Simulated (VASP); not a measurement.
**EuMg2Fe: single point with PBE**

The system is EuMg2Fe.

```
Eu Fe Mg
1.0
     4.84177    0.00000    0.00000
    -2.42088    4.19309    0.00000
     0.00000    0.00000    5.13784
Eu Fe Mg
1 1 2
Direct
  0.00000 0.00000 0.50000
  0.00000 0.00000 0.00000
  0.33333 0.66667 0.02156
  0.66667 0.33333 0.97844
```

| Item | Value |
| --- | --- |
| Program | VASP 6.6.1 |
| Task | single point |
| Functional | PBE |
| Potentials or basis | VASP PAW PBE potentials, release 64 (Eu, Fe, Mg) |
| Cutoff | 520 eV |
| k mesh | 6 × 6 × 5 |
| Occupations | fermi-dirac, width 0.05 eV |
| Spin | collinear spin, ferromagnetic start |
| Starting moments | [8.5, 4.5, 0.0, 0.0] μB |

* Pressure: -1.5 GPa
* Largest force: 0.062 eV/Å
* Net moment: 7.83 μB per cell
* Site moments: Eu +6.49; Fe +1.00; Mg -0.01 μB
* Valence electrons inside the program's atomic spheres: Eu 14.80; Fe 7.17; Mg 0.38

Forces in eV/Å, atoms in the order of the input:
```
Eu   0.000  0.000  0.000
Fe   0.000  0.000  0.000
Mg   0.000  0.000 -0.062
Mg   0.000  0.000  0.062
```

Stress tensor (GPa, compression positive):
```
-1.23  0.00  0.00
 0.00 -1.23  0.00
 0.00  0.00 -1.95
```

Levels at points of the mesh, in eV from the Fermi level:
Spin up:
| k point | band 15 | band 16 | band 17 | band 18 | band 19 | band 20 | band 21 | band 22 |
| --- | --- | --- | --- | --- | --- | --- | --- | --- |
| (0.00, 0.00, 0.00) | -0.44 | -0.33 | -0.26 | -0.07 | 0.69 | 1.79 | 1.79 | 2.45 |
| (0.50, 0.00, 0.00) | -0.45 | -0.42 | -0.32 | -0.28 | 0.50 | 0.57 | 2.09 | 2.92 |
Spin down:
```tsv
k point	band 8	band 9	band 10	band 11	band 12	band 13	band 14	band 15
(0.00, 0.00, 0.00)	-0.82	-0.76	-0.76	0.46	0.74	2.35	2.35	2.49
(0.50, 0.00, 0.00)	-1.11	-0.91	-0.37	-0.01	0.37	1.28	2.45	2.87
```

It took 5.4 min on 1 thread of AMD EPYC 9R45 96-Core Processor (Zen 5), on a shared host, peak memory 0.33 GiB.

Caveat: spin-orbit coupling is left out, which moves the levels of the heavy elements; without U or exact exchange the f levels are misplaced, which can close gaps and shift moments and volumes. The state reached can hang on the start; a lower one may exist.
